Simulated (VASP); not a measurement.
# Cs3TeP3 (R-3m) in VASP: single point with PBE

Aim: the single point of Cs3TeP3 with PBE.

All numbers are computed with VASP 6.6.1; they aren't measurements. Logs are shortened: lines on timing, memory, paths and dates and some standing lists are left out, and cuts for length are marked.

### 1 The cell of the first run

It takes space group R-3m (No. 166, trigonal). The conventional cell has a = 6.391 Å, b = 6.391 Å, c = 19.676 Å, α = 90.00°, β = 90.00°, γ = 120.00°. Within 4.2 Å of Cs (site symmetry -3m) lie 6 P at 3.20 Å and 2 Cs at 3.63 Å. Within 4.9 Å of Cs (site symmetry 3m) lie 9 P at 3.46 to 4.83 Å and 7 Cs at 3.63 to 4.71 Å and 3 Te at 3.71 Å. Within 5.0 Å of Te (site symmetry -3m) lie 12 Cs at 3.71 to 4.94 Å and 6 P at 3.76 Å. P (site symmetry 2/m) has 4 P at 3.20 Å and 4 Cs at 3.20 to 3.46 Å and 2 Te at 3.76 Å within 4.2 Å.

The cell was generated, and may not be a known phase.

### 2 Single point, PBE

INCAR

```
SYSTEM = Cs3TeP3
ALGO     = Normal         ! electronic algorithm
EDIFF    = 1E-6           ! SCF threshold, eV
ENCUT    = 500            ! plane-wave cutoff, eV
GGA      = PE             ! functional
GGA_COMPAT= .False.      
ISIF     = 2              ! what is computed and relaxed
ISMEAR   = 0              ! smearing method
LASPH    = .True.         ! aspherical terms in the spheres
LCHARG   = .False.        ! write CHGCAR
LREAL    = .False.        ! projectors in reciprocal space
LWAVE    = .False.        ! write WAVECAR
NBANDS   = 33             ! bands
NELM     = 120            ! most SCF steps
PREC     = Accurate       ! precision mode
SIGMA    = 0.2            ! smearing width, eV
```

KPOINTS

```
k-points
0
Gamma
  3 3 3
  0 0 0
```

POSCAR

```
Cs3TeP3
1.0
    3.1952988817      1.8448066675      6.5585038576
   -3.1952988817      1.8448066675      6.5585038576
    0.0000000000     -3.6896133409      6.5585038560
Cs Te P
3 1 3
Direct
    0.0000000000      0.0000000000      0.0000000000
    0.8156702332      0.8156702332      0.8156702332
    0.1843297668      0.1843297668      0.1843297668
    0.5000000000      0.5000000000      0.5000000000
    0.5000000000      0.5000000000      0.0000000000
    0.0000000000      0.5000000000      0.5000000000
    0.5000000000      0.0000000000      0.5000000000
```

Potentials or basis: VASP PAW PBE potentials, release 64 (Cs_sv, Te, P).

Launch:

```sh
$ cat potpaw_PBE.64/Cs_sv/POTCAR potpaw_PBE.64/Te/POTCAR potpaw_PBE.64/P/POTCAR > POTCAR
$ mpirun -np 1 vasp_std > vasp.out
```

OUTCAR:

```text
SYSTEM = Cs3TeP3
   EDIFF = 1E-6
   ENCUT = 500
   GGA = PE
   ISIF = 2
   ISMEAR = 0
   LASPH = .True.
   LREAL = .False.
   NELM = 120
   PREC = Accurate

 ion  position               nearest neighbor table
   1  0.000  0.000  0.000-
   2  0.816  0.816  0.816-
   3  0.184  0.184  0.184-
   4  0.500  0.500  0.500-
   5  0.500  0.500  0.000-
   6  0.000  0.500  0.500-
   7  0.500  0.000  0.500-

  LATTYP: Found a trigonal (rhomboedric) cell.
 ALAT       =     7.5251059417
 COS(alpha) =     0.6393983302

  Lattice vectors:

 A1 = (   3.1952988817,   1.8448066675,   6.5585038576)
 A2 = (  -3.1952988817,   1.8448066675,   6.5585038576)
 A3 = (   0.0000000000,  -3.6896133409,   6.5585038560)

Analysis of symmetry for initial positions (statically):
=====================================================================
 Subroutine PRICEL returns:
 Original cell was already a primitive cell.

 Routine SETGRP: Setting up the symmetry group for a
 trigonal (rhombohedral) supercell.

 Subroutine GETGRP returns: Found 12 space group operations
 (whereof 12 operations were pure point group operations)
 out of a pool of 12 trial point group operations.

The static configuration has the point symmetry D_3d.

Analysis of symmetry for dynamics (positions and initial velocities):
=====================================================================
 Subroutine PRICEL returns:
 Original cell was already a primitive cell.

 Routine SETGRP: Setting up the symmetry group for a
 trigonal (rhombohedral) supercell.

 Subroutine GETGRP returns: Found 12 space group operations
 (whereof 12 operations were pure point group operations)
 out of a pool of 12 trial point group operations.

The dynamic configuration has the point symmetry D_3d.

 Subroutine INISYM returns: Found 12 space group operations
 (whereof 12 operations are pure point group operations),
 and found     1 'primitive' translations

----------------------------------------------------------------------------------------

                                     Primitive cell

[... 78 lines left out ...]
   LASPH  =      T    aspherical Exc in radial PAW
   ENCUT  =  500.0 eV  36.75 Ry    6.06 a.u.  13.72 13.72 13.72*2*pi/ulx,y,z
   NELM   =    120;   NELMIN=  2; NELMDL= -5     # of ELM steps
   EDIFF  = 0.1E-05   stopping-criterion for ELM
   LREAL  =      F    real-space projection
   EDIFFG = 0.1E-04   stopping-criterion for IOM
   NSW    =      0    number of steps for IOM
   IBRION =     -1    ionic relax: 0-MD 1-quasi-New 2-CG
   NFREE  =      0    steps in history (QN), initial steepest desc. (CG)
   ISIF   =      2    stress and relaxation
   ISYM   =      2    0-nonsym 1-usesym 2-fastsym
   POTIM  = 0.5000    time-step for ionic-motion
   TEBEG  =    0.0;   TEEND  =   0.0 temperature during run
   PSTRESS=    0.0 pullay stress
   NELECT =      48.0000    total number of electrons
   NUPDOWN=      -1.0000    fix difference up-down
   EMIN   =  10.00;   EMAX   =-10.00  energy-range for DOS
   EFERMI =   0.00;   METHOD = LEGACY
   ISMEAR =     0;   SIGMA  =   0.20  broadening in eV -4-tet -1-fermi 0-gaus
   EFERMI_NEDOS =   21; number of points for ismear=-14 and -15
   IALGO  =     38    algorithm
   IMIX   =      4    mixing-type and parameters
     AMIX     =   0.40;   BMIX     =  1.00
     AMIX_MAG =   1.60;   BMIX_MAG =  1.00
  volume/ion in A,a.u.               =      33.14       223.62
  Fermi-wavevector in a.u.,A,eV,Ry     =   0.968313  1.829846 12.757233  0.937630
  Thomas-Fermi vector in A             =   2.098272
   LORBIT       =      0    0 simple, 1 ext, 2 COOP (PROOUT), +10 PAW based schemes
   GGA     = PE    functional components
   LHFCALC =     F    Hartree Fock is set to
   AEXX    =    0.0000 exact exchange contribution
   IVDW    =     0    specifies the selected vdW correction
   LEPSILON=     F    determine dielectric tensor
   LRPA    =     F    only Hartree local field effects (RPA)
 non-spin polarized calculation
 Gauss-broadening in eV      SIGMA  =   0.20
  energy-cutoff  :      500.00
  volume of cell :      231.96
 maximum number of plane-waves:      5897
   NGX = 27   NGY = 27   NGZ = 27

 number of electron      47.9999995 magnetization

 Free energy of the ion-electron system (eV)
  ---------------------------------------------------
  ext. energy  EPLUGINS =         0.00000000
  ---------------------------------------------------
  free energy    TOTEN  =       -19.22399249 eV

  energy without entropy =      -19.12172307  energy(sigma->0) =      -19.17285778

 E-fermi :   3.2288     XC(G=0):  -8.8554

 val. band max:        2.9780549668   @ k =  -0.3333   0.3333   0.0000
 cond. band min:       3.2772612986   @ k =  -0.3333   0.3333   0.0000
 fundamental gap:      0.2992063318
 Fermi energy:         3.2288006447

 k-point     1 :       0.0000    0.0000    0.0000
  band No.  band energies     occupation
      1     -18.7503      2.00000
      2     -18.4440      2.00000
      3     -18.2529      2.00000
      4      -7.3673      2.00000
      5      -6.5618      2.00000
      6      -6.3947      2.00000
[... 205 lines left out ...]
     32       7.3092      0.00000
     33       7.9763      0.00000

------------------------ aborting loop because EDIFF is reached ----------------------------------------

  FORCE on cell =-STRESS in cart. coord.  units (eV):
  Direction    XX          YY          ZZ          XY          YZ          ZX
  --------------------------------------------------------------------------------------
  -------------------------------------------------------------------------------------
  Total        0.3329715      0.3329715      1.2286265      0.0000000     -0.0000000     -0.0000000
  in kB        2.2998486      2.2998486      8.4861770      0.0000000     -0.0000000     -0.0000000
  external PRESSURE =       4.3619581 kB  Pullay stress =       0.0000000 kB

 VOLUME and BASIS-vectors are now :
 -----------------------------------------------------------------------------
  energy-cutoff  :      500.00
  volume of cell :      231.96
      direct lattice vectors                 reciprocal lattice vectors
     3.195298882  1.844806668  6.558503858     0.156479885  0.090343703  0.050824600
    -3.195298882  1.844806668  6.558503858    -0.156479885  0.090343703  0.050824600
     0.000000000 -3.689613341  6.558503856     0.000000000 -0.180687407  0.050824600

 POSITION                                       TOTAL-FORCE (eV/Angst)
 -----------------------------------------------------------------------------------
      0.00000      0.00000      0.00000        -0.000000     -0.000000      0.000000
      0.00000     -0.00000     16.04873        -0.000000      0.000000     -0.028614
      0.00000     -0.00000      3.62678        -0.000000     -0.000000      0.028614
      0.00000     -0.00000      9.83776         0.000000     -0.000000      0.000000
      0.00000      1.84481      6.55850        -0.000000     -0.000000      0.000000
     -1.59765     -0.92240      6.55850        -0.000000     -0.000000      0.000000
      1.59765     -0.92240      6.55850         0.000000      0.000000      0.000000
 -----------------------------------------------------------------------------------
    total drift:                                0.000000      0.000000     -0.000000

  FREE ENERGIE OF THE ION-ELECTRON SYSTEM (eV)
  ---------------------------------------------------
  free  energy   TOTEN  =       -19.2239924937 eV

  energy  without entropy=      -19.1217230743  energy(sigma->0) =      -19.17285778
```

stdout:

```text
POSCAR found type information on POSCAR CsTeP
 POSCAR found :  3 types and       7 ions
 scaLAPACK will be used
 LDA part: xc-table for (Slater+PW92), standard interpolation
 POSCAR, INCAR and KPOINTS ok, starting setup
 FFT: planning ... GRIDC
 FFT: planning ... GRID_SOFT
 FFT: planning ... GRID
 WAVECAR not read
 entering main loop
```

Wall time 70 s (1 thread of Intel Xeon 8481C, shared host); peak memory 0.43 GiB.

What came out:

* Free energy: -19.2240 eV
* Pressure: 0.4 GPa
* Largest force: 0.029 eV/Å
* Band gap on the k mesh: zero (bands 24 and 25 overlap by 0.53 eV)

Forces in eV/Å, atoms in the order of the input:
```
Cs   0.000  0.000  0.000
Cs   0.000  0.000 -0.029
Cs   0.000  0.000  0.029
Te   0.000  0.000  0.000
P    0.000  0.000  0.000
P    0.000  0.000  0.000
P    0.000  0.000  0.000
```

Caveat: the k points lie up to 0.39 Å⁻¹ apart, too coarse for converged energies and pressures of a metal; spin-orbit coupling is left out, which moves the levels of the heavy elements.

The gap in the log of VASP goes by the Fermi energy; the results here count the filled bands.